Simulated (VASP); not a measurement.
Set up this calculation in VASP 6.6.1, as the native input.

```
Task                   : single point
Functional             : PBE
Potentials or basis    : VASP PAW PBE potentials, release 64 (Ti_sv, La, O)
Cutoff                 : 520 eV
k mesh                 : 1 × 1 × 1
Occupations            : fermi-dirac, width 0.01 eV
Spin                   : collinear spin
Starting moments       : [0.0, 0.28, 0.02, 0.0, 0.31, 0.06, 0.01, 0.0, 0.0, 0.0, 0.0, 0.0, -0.01, 0.02, 0.0, 0.0, 0.0, 0.0, -0.01, 0.0, 0.0, -0.01, 0.0] μB
Fixed moment           : 1 μB
Dipole correction      : no
Further INCAR settings : ALGO = Normal; EDIFF = 1e-06; NBANDS = 114
```

The structure of LaTi7O15 (a cell with a defect) lies in POSCAR:

```
LaTi7O15
1.0
    4.6435389800      4.6435389800      0.0000000000
   -4.6435389800      4.6435389800      0.0000000000
    0.0000000000      0.0000000000      5.9273749100
Ti La O
7 1 15
Direct
   -0.0677043893      0.4751860837      0.0502737763
    0.5158531978      0.0880041334     -0.0005153168
   -0.0172735002     -0.0129940899      0.3021950624
    0.0438560908      0.4821784768      0.5453982399
    0.4967644817     -0.0047835856      0.5235015863
    0.0086229391     -0.0263697340      0.8041221752
    0.5404863715      0.4609215341      0.6502062167
    0.4131448234      0.6484924566      0.1465626622
    0.1612769854      0.4512095868      0.2522551520
    0.6982267454     -0.0418153647      0.2329022309
   -0.0343116452      0.1822796200      0.0027818413
    0.0282265448      0.7661060644      0.0031061777
    0.5479006702      0.3567199788     -0.0396239043
    0.3050507736     -0.0072148077      0.2285678859
    0.7758821779      0.5274976475      0.2736107742
    0.2388993793      0.4794124916      0.7526188750
    0.6982536947     -0.0244901955      0.7682897888
   -0.0183754157      0.1854470063      0.5085498577
    0.4853732710      0.7088370818      0.5321203908
    0.0343203429      0.7840506575      0.5013421149
    0.5239154195      0.2741313422      0.4487536791
    0.2999125927      0.0250828046      0.7728862983
    0.8153251645      0.5162241629      0.7406753704
```

These files were run (other wordings do the same):

INCAR

```
PREC = Accurate ; ENCUT = 520
EDIFF = 1E-6 ; ISMEAR = -1
SIGMA = 0.01 ; LREAL = False
LASPH = True ; NELM = 200
ALGO = Normal ; ISIF = 2
LWAVE = False ; LCHARG = False
ISPIN = 2 ; MAGMOM = 0 0.28 0.02 0 0.31 0.06 0.01 0 0 0 0 0 -0.01 0.02 0 0 0 0 -0.01 0 0 -0.01 0
LORBIT = 11 ; NUPDOWN = 1.0
LMAXMIX = 6 ; GGA = PE
NBANDS = 114 ; GGA_COMPAT = False
```

KPOINTS

```
Automatic mesh
0
Gamma
  1 1 1
```

Potentials or basis: VASP PAW PBE potentials, release 64 (Ti_sv, La, O).

The run is started by

```console
$ cat potpaw_PBE.64/Ti_sv/POTCAR potpaw_PBE.64/La/POTCAR potpaw_PBE.64/O/POTCAR > POTCAR
$ mpirun -np 1 vasp_gam > vasp.out
```

It gave:

The pressure is 8.8 GPa, the largest force is 0.191 eV/Å and the net moment is 1.00 μB per cell. The site moments are Ti +0.00, +0.37, +0.02, +0.39, +0.09, +0.01 (each value once); La +0.00; O +0.00, -0.00, -0.01, +0.02 (each value once) μB and the valence electrons inside the program's atomic spheres are Ti 10.44, 10.37, 10.34, 10.30, 10.31, 10.57 (each value once); La 8.67; O 5.10, 5.05, 5.07, 5.04, 5.03, 5.06, 5.12, 5.08 (each value once).

Caveat: the k points lie up to 1.06 Å⁻¹ apart, too coarse for converged energies, forces and pressures; the total moment is fixed, so each spin has its own Fermi level and the state may be an excited one.

It took 120 s on 1 thread of Intel(R) Xeon(R) Processor (Emerald Rapids), with other jobs on the host, peak memory 0.43 GiB.
